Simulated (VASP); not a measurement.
# Co (Fm-3m) in VASP: single point with PBE

Aim: the single point of Co with PBE.

Program: VASP 6.6.1. These are calculated values, not measurements. Logs are shortened: lines on timing, memory, paths and dates and some standing lists are left out, and cuts for length are marked.

## Step 1: The cell of the first run

The structure is cubic, space group Fm-3m (No. 225). The conventional cell has a = 3.463 Å, b = 3.463 Å, c = 3.463 Å, α = 90.00°, β = 90.00°, γ = 90.00°. Within 3.2 Å of Co (site symmetry m-3m) lie 12 Co at 2.45 Å.

## Step 2: Single point, PBE

The input, INCAR:

```
SYSTEM = Co
PREC = Accurate
ENCUT = 520
EDIFF = 1E-7
ISMEAR = -1
SIGMA = 0.13605693000000002
LREAL = .False.
LASPH = .True.
NELM = 60
ALGO = Normal
ISIF = 2
LWAVE = .False.
LCHARG = .True.
GGA = PE
LELF = .True.
LVHAR = .True.
NBANDS = 10
```

The input, KPOINTS:

```
Automatic mesh
0
Gamma
  16 16 16
  0 0 0
```

The input, POSCAR:

```
Co
1.0
    0.0000000000      1.7314781268      1.7314781268
    1.7314781268      0.0000000000      1.7314781268
    1.7314781268      1.7314781268      0.0000000000
Co
1
Direct
    0.0000000000      0.0000000000      0.0000000000
```

Potentials or basis: VASP PAW PBE potentials, release 64 (Co).

Command:

```console
> cat potpaw_PBE.64/Co/POTCAR > POTCAR
> mpirun -np 1 vasp_std > vasp.out
```

OUTCAR:

```text
SYSTEM = Co
   PREC = Accurate
   ENCUT = 520
   EDIFF = 1E-7
   ISMEAR = -1
   LREAL = .False.
   LASPH = .True.
   NELM = 60
   ISIF = 2
   GGA = PE

 ion  position               nearest neighbor table
   1  0.000  0.000  0.000-

  LATTYP: Found a face centered cubic cell.
 ALAT       =     3.4629562536

  Lattice vectors:

 A1 = (   0.0000000000,   1.7314781268,   1.7314781268)
 A2 = (   1.7314781268,   0.0000000000,   1.7314781268)
 A3 = (   1.7314781268,   1.7314781268,   0.0000000000)

Analysis of symmetry for initial positions (statically):
=====================================================================
 Subroutine PRICEL returns:
 Original cell was already a primitive cell.

 Routine SETGRP: Setting up the symmetry group for a
 face centered cubic supercell.

 Subroutine GETGRP returns: Found 48 space group operations
 (whereof 48 operations were pure point group operations)
 out of a pool of 48 trial point group operations.

The static configuration has the point symmetry O_h .

Analysis of symmetry for dynamics (positions and initial velocities):
=====================================================================
 Subroutine PRICEL returns:
 Original cell was already a primitive cell.

 Routine SETGRP: Setting up the symmetry group for a
 face centered cubic supercell.

 Subroutine GETGRP returns: Found 48 space group operations
 (whereof 48 operations were pure point group operations)
 out of a pool of 48 trial point group operations.

The dynamic configuration has the point symmetry O_h .

 Subroutine INISYM returns: Found 48 space group operations
 (whereof 48 operations are pure point group operations),
 and found     1 'primitive' translations

----------------------------------------------------------------------------------------

                                     Primitive cell

  volume of cell :      10.3820

  direct lattice vectors                    reciprocal lattice vectors
     0.000000000  1.731478127  1.731478127    -0.288770613  0.288770613  0.288770613
     1.731478127  0.000000000  1.731478127     0.288770613 -0.288770613  0.288770613
     1.731478127  1.731478127  0.000000000     0.288770613  0.288770613 -0.288770613

  length of vectors
     2.448679850  2.448679850  2.448679850     0.500165373  0.500165373  0.500165373

  position of ions in fractional coordinates (direct lattice)
     0.000000000  0.000000000  0.000000000

  ion indices of the primitive-cell ions
   primitive index   ion index
                 1           1

----------------------------------------------------------------------------------------

 KPOINTS: Automatic mesh

Automatic generation of k-mesh.
 Grid dimensions read from file:
 generate k-points for:   16   16   16

 Generating k-lattice:

  Cartesian coordinates                     Fractional coordinates (reciprocal lattice)
    -0.018048163  0.018048163  0.018048163     0.062500000  0.000000000  0.000000000
     0.018048163 -0.018048163  0.018048163     0.000000000  0.062500000  0.000000000
     0.018048163  0.018048163 -0.018048163     0.000000000  0.000000000  0.062500000

  Length of vectors
     0.031260336  0.031260336  0.031260336

  Shift w.r.t. Gamma in fractional coordinates (k-lattice)
     0.000000000  0.000000000  0.000000000

 Subroutine IBZKPT returns following result:
 ===========================================

 Found    145 irreducible k-points:

 Following reciprocal coordinates:
            Coordinates               Weight
  0.000000  0.000000  0.000000      1.000000
  0.062500  0.000000  0.000000      8.000000
  0.125000  0.000000  0.000000      8.000000
  0.187500  0.000000  0.000000      8.000000
  0.250000  0.000000  0.000000      8.000000
  0.312500  0.000000  0.000000      8.000000
[... 16 lines left out ...]
 -0.125000  0.062500  0.000000     24.000000
 -0.062500  0.062500  0.000000     12.000000
 [... further k-points ...]
   k-points           NKPTS =    145   k-points in BZ     NKDIM =    145   number of bands    NBANDS=     10
   number of dos      NEDOS =    301   number of ions     NIONS =      1
   total plane-waves  NPLWV =   5832
   dimension x,y,z NGX =    18 NGY =   18 NGZ =   18
   dimension x,y,z NGXF=    36 NGYF=   36 NGZF=   36
   ions per type =               1
   NGX,Y,Z   is equivalent  to a cutoff of  12.22, 12.22, 12.22 a.u.
   NGXF,Y,Z  is equivalent  to a cutoff of  24.44, 24.44, 24.44 a.u.
 SYSTEM =  Co
   PREC   = accura    normal or accurate (medium, high low for compatibility)
   ISTART =      0    job   : 0-new  1-cont  2-samecut
   ICHARG =      2    charge: 1-file 2-atom 10-const
   ISPIN  =      1    spin polarized calculation?
   LNONCOLLINEAR =      F non collinear calculations
   LSORBIT =      F    spin-orbit coupling
   LASPH  =      T    aspherical Exc in radial PAW
   ENCUT  =  520.0 eV  38.22 Ry    6.18 a.u.   4.55  4.55  4.55*2*pi/ulx,y,z
   NELM   =     60;   NELMIN=  2; NELMDL= -5     # of ELM steps
   EDIFF  = 0.1E-06   stopping-criterion for ELM
   LREAL  =      F    real-space projection
   EDIFFG = 0.1E-05   stopping-criterion for IOM
   NSW    =      0    number of steps for IOM
   IBRION =     -1    ionic relax: 0-MD 1-quasi-New 2-CG
   NFREE  =      0    steps in history (QN), initial steepest desc. (CG)
   ISIF   =      2    stress and relaxation
   ISYM   =      2    0-nonsym 1-usesym 2-fastsym
   POTIM  = 0.5000    time-step for ionic-motion
   TEBEG  =    0.0;   TEEND  =   0.0 temperature during run
   PSTRESS=    0.0 pullay stress
   NELECT =       9.0000    total number of electrons
   NUPDOWN=      -1.0000    fix difference up-down
   EMIN   =  10.00;   EMAX   =-10.00  energy-range for DOS
   EFERMI =   0.00;   METHOD = LEGACY
   ISMEAR =    -1;   SIGMA  =   0.14  broadening in eV -4-tet -1-fermi 0-gaus
   EFERMI_NEDOS =   21; number of points for ismear=-14 and -15
   IALGO  =     38    algorithm
   IMIX   =      4    mixing-type and parameters
     AMIX     =   0.40;   BMIX     =  1.00
     AMIX_MAG =   1.60;   BMIX_MAG =  1.00
  volume/ion in A,a.u.               =      10.38        70.06
  Fermi-wavevector in a.u.,A,eV,Ry     =   1.560973  2.949811 33.152445  2.436636
  Thomas-Fermi vector in A             =   2.664106
   LORBIT       =      0    0 simple, 1 ext, 2 COOP (PROOUT), +10 PAW based schemes
   GGA     = PE    functional components
   LHFCALC =     F    Hartree Fock is set to
   AEXX    =    0.0000 exact exchange contribution
   IVDW    =     0    specifies the selected vdW correction
   LEPSILON=     F    determine dielectric tensor
   LRPA    =     F    only Hartree local field effects (RPA)
 non-spin polarized calculation
  energy-cutoff  :      520.00
  volume of cell :       10.38
 maximum number of plane-waves:       293
   NGX =  9   NGY =  9   NGZ =  9

 number of electron       8.9999991 magnetization

 Free energy of the ion-electron system (eV)
  ---------------------------------------------------
  ext. energy  EPLUGINS =         0.00000000
  ---------------------------------------------------
  free energy    TOTEN  =        -6.90990197 eV

  energy without entropy =       -6.77020202  energy(sigma->0) =       -6.84005199

 E-fermi :  10.7620     XC(G=0): -13.6834

 val. band max:       10.7594999245   @ k =   0.5000   0.3125   0.1250
 cond. band min:      10.7652473152   @ k =   0.3125   0.2500   0.0625
 fundamental gap:      0.0057473907
 Fermi energy:        10.7620026768

 k-point     1 :       0.0000    0.0000    0.0000
  band No.  band energies     occupation
      1       1.7158      2.00000
      2       8.8785      2.00000
      3       8.8785      2.00000
      4       8.8785      2.00000
      5      10.2126      1.96536
      6      10.2126      1.96536
      7      34.2331      0.00000
      8      39.1615      0.00000
      9      39.1615      0.00000
     10      39.1615      0.00000

 k-point     2 :       0.0625    0.0000    0.0000
  band No.  band energies     occupation
      1       1.8769      2.00000
      2       8.8261      2.00000
      3       8.9202      2.00000
      4       8.9202      2.00000
      5      10.1934      1.96984
      6      10.1934      1.96984
      7      33.9578      0.00000
      8      37.3415      0.00000
      9      38.9243      0.00000
     10      38.9243      0.00000

 k-point     3 :       0.1250    0.0000    0.0000
  band No.  band energies     occupation
      1       2.3494      2.00000
      2       8.6879      2.00000
      3       9.0237      1.99999
      4       9.0237      1.99999
      5      10.1579      1.97668
      6      10.1579      1.97668
      7      32.3105      0.00000
      8      35.7099      0.00000
      9      38.4379      0.00000
     10      38.4379      0.00000

 k-point     4 :       0.1875    0.0000    0.0000
  band No.  band energies     occupation
      1       3.0958      2.00000
      2       8.5204      2.00000
      3       9.1181      1.99999
      4       9.1181      1.99999
      5      10.1757      1.97347
      6      10.1757      1.97347
      7      29.4037      0.00000
      8      35.1293      0.00000
      9      37.9515      0.00000
     10      37.9515      0.00000

 k-point     5 :       0.2500    0.0000    0.0000
  band No.  band energies     occupation
      1       4.0307      2.00000
      2       8.4245      2.00000
      3       9.1188      1.99999
      4       9.1188      1.99999
      5      10.3239      1.92318
      6      10.3239      1.92318
      7      26.3445      0.00000
      8      34.5663      0.00000
      9      37.5481      0.00000
     10      37.5481      0.00000

 k-point     6 :       0.3125    0.0000    0.0000
  band No.  band energies     occupation
      1       4.9684      2.00000
      2       8.5771      2.00000
      3       9.0320      1.99999
      4       9.0320      1.99999
      5      10.5788      1.58723
      6      10.5788      1.58723
      7      23.4314      0.00000
      8      33.9228      0.00000
      9      37.2399      0.00000
     10      37.2399      0.00000

 k-point     7 :       0.3750    0.0000    0.0000
  band No.  band energies     occupation
      1       5.6224      2.00000
      2       8.9236      2.00000
      3       8.9236      2.00000
      4       9.1946      1.99998
      5      10.8459      0.70120
      6      10.8459      0.70120
      7      20.8202      0.00000
      8      33.3433      0.00000
      9      37.0203      0.00000
     10      37.0203      0.00000

 k-point     8 :       0.4375    0.0000    0.0000
  band No.  band energies     occupation
      1       5.9007      2.00000
      2       8.8422      2.00000
      3       8.8422      2.00000
      4      10.1368      1.98000
      5      11.0423      0.22613
      6      11.0423      0.22613
      7      18.7826      0.00000
      8      32.9513      0.00000
      9      36.8845      0.00000
     10      36.8845      0.00000

 k-point     9 :       0.5000    0.0000    0.0000
  band No.  band energies     occupation
      1       5.9654      2.00000
      2       8.8125      2.00000
      3       8.8125      2.00000
      4      10.6509      1.38696
      5      11.1141      0.13988
      6      11.1141      0.13988
      7      17.9294      0.00000
      8      32.8138      0.00000
      9      36.8373      0.00000
     10      36.8373      0.00000
[... 118 lines left out ...]
 k-point    19 :      -0.3750    0.0625    0.0000
  band No.  band energies     occupation
      1       5.8581      2.00000
      2       8.8238      2.00000
      3       8.9476      2.00000
      4       9.2389      1.99997
      5      10.8005      0.85962
      6      11.3804      0.02101
      7      20.1235      0.00000
      8      32.3425      0.00000
      9      35.4662      0.00000
     10      37.5084      0.00000

 k-point    20 :      -0.3125    0.0625    0.0000
  band No.  band energies     occupation
      1       5.3463      2.00000
      2       8.5951      2.00000
      3       8.9484      2.00000
      4       9.0515      1.99999
      5      10.4995      1.74629
      6      11.0029      0.29102
      7      22.6064      0.00000
      8      32.5907      0.00000
      9      35.9226      0.00000
     10      38.9193      0.00000

 k-point    21 :      -0.2500    0.0625    0.0000
  band No.  band energies     occupation
      1       4.4788      2.00000
      2       8.3552      2.00000
      3       9.0692      1.99999
      4       9.1618      1.99998
      5      10.1987      1.96865
      6      10.6735      1.31439
      7      25.4470      0.00000
      8      32.9628      0.00000
      9      36.6341      0.00000
     10      39.6757      0.00000

 k-point    22 :      -0.1875    0.0625    0.0000
  band No.  band energies     occupation
      1       3.5225      2.00000
      2       8.4085      2.00000
      3       9.1343      1.99999
      4       9.1974      1.99998
      5      10.0114      1.99199
      6      10.4182      1.85204
      7      28.4788      0.00000
      8      33.4419      0.00000
      9      37.3355      0.00000
     10      39.8407      0.00000

 k-point    23 :      -0.1250    0.0625    0.0000
  band No.  band energies     occupation
      1       2.7067      2.00000
      2       8.5708      2.00000
      3       9.1002      1.99999
      4       9.1042      1.99999
      5      10.0109      1.99202
      6      10.2803      1.94365
      7      31.4780      0.00000
      8      34.1062      0.00000
      9      37.6763      0.00000
     10      39.9656      0.00000

 k-point    24 :      -0.0625    0.0625    0.0000
  band No.  band energies     occupation
      1       2.1418      2.00000
      2       8.7321      2.00000
      3       8.9808      2.00000
      4       9.0010      2.00000
      5      10.1040      1.98426
      6      10.2304      1.96059
      7      33.4303      0.00000
      8      35.6997      0.00000
      9      37.8421      0.00000
     10      39.7401      0.00000

 [... further k-points ...]
[... 5 lines left out ...]
  --------------------------------------------------------------------------------------
  -------------------------------------------------------------------------------------
  Total       -0.0739461     -0.0739461     -0.0739461      0.0000000      0.0000000      0.0000000
  in kB      -11.4115614    -11.4115614    -11.4115614      0.0000000      0.0000000      0.0000000
  external PRESSURE =     -11.4115614 kB  Pullay stress =       0.0000000 kB

 VOLUME and BASIS-vectors are now :
 -----------------------------------------------------------------------------
  energy-cutoff  :      520.00
  volume of cell :       10.38
      direct lattice vectors                 reciprocal lattice vectors
     0.000000000  1.731478127  1.731478127    -0.288770613  0.288770613  0.288770613
     1.731478127  0.000000000  1.731478127     0.288770613 -0.288770613  0.288770613
     1.731478127  1.731478127  0.000000000     0.288770613  0.288770613 -0.288770613

 POSITION                                       TOTAL-FORCE (eV/Angst)
 -----------------------------------------------------------------------------------
      0.00000      0.00000      0.00000        -0.000000      0.000000      0.000000
 -----------------------------------------------------------------------------------
    total drift:                               -0.000000     -0.000000     -0.000000

  FREE ENERGIE OF THE ION-ELECTRON SYSTEM (eV)
  ---------------------------------------------------
  free  energy   TOTEN  =        -6.9099019693 eV

  energy  without entropy=       -6.7702020173  energy(sigma->0) =       -6.84005199
```

It took 9.3 s on 1 thread of Intel Xeon Platinum 8375C at 2.90GHz (Ice Lake), shared host; peak memory 0.13 GiB.

Results:

* Free energy: -6.9099 eV
* Pressure: -1.1 GPa

Levels at points of the mesh, in eV from the Fermi level:
| k point | band 1 | band 2 | band 3 | band 4 | band 5 | band 6 | band 7 | band 8 | band 9 |
| --- | --- | --- | --- | --- | --- | --- | --- | --- | --- |
| (0.00, 0.00, 0.00) | -9.05 | -1.88 | -1.88 | -1.88 | -0.55 | -0.55 | 23.47 | 28.40 | 28.40 |
| (0.50, 0.00, 0.00) | -4.80 | -1.95 | -1.95 | -0.11 | 0.35 | 0.35 | 7.17 | 22.05 | 26.08 |
| (0.50, 0.50, 0.00) | -4.76 | -4.10 | 0.33 | 0.58 | 0.58 | 2.82 | 10.66 | 15.65 | 15.65 |

Caveat: the run has no spin polarisation.
